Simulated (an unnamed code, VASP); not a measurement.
## MgSe in VASP and in the unnamed code

```xyz
4
Lattice="4.1987 0.0000 0.0000 0.0000 5.9379 0.0000 0.0000 0.0000 4.1987" Properties=species:S:1:pos:R:3 pbc="T T T"
Mg    0.0000    0.0000    0.0000
Mg    2.0993    2.9689    2.0993
Se    0.0000    1.4845    2.0993
Se    2.0993    4.4534    0.0000
```

Alike in both runs: task single point; functional PBEsol; k mesh 6 × 6 × 6; occupations gaussian, width 0.02 eV; non-collinear spin, spin-orbit coupling.

|  | VASP | unnamed code |
| --- | --- | --- |
| version | VASP 6.6.1 | unnamed code |
| potentials or method | VASP PAW PBE potentials, release 64 (Mg, Se) | plane waves, PAW |
| plane-wave cutoff (eV) | 600 | 420 |
| valence electrons in the cell | 16 | 52 |

|  | VASP | unnamed code | unnamed code less VASP |
| --- | --- | --- | --- |
| pressure (GPa) | 0.0 | 0.0 | -0.02 |

VASP's potentials were made for PBE, not for PBEsol. The functional is the same, so the differences come from potentials, cutoffs and numerics. VASP's potentials hold 16 valence electrons a cell and the unnamed code's 52, so a difference there can come from the potentials and not from the codes.

Run times:

|  | VASP | unnamed code |
| --- | --- | --- |
| wall time | not given | 14 s |
| run on | 1 core | 4 threads |
| processor | Intel Xeon 8259CL | Intel Xeon 6975P-C (Granite Rapids) |
| launch command | `mpirun -np 1 vasp_ncl > vasp.out` | `dft run input.yaml --threads 4 --pin off --max-ram 10240MiB --backend cpu --events-out ev --progress --plain --runs-dir out` |

Each time is that of a single run on a host shared with other jobs, which can slow it. A run may also have computed things that aren't shown. The unnamed code was a development build.
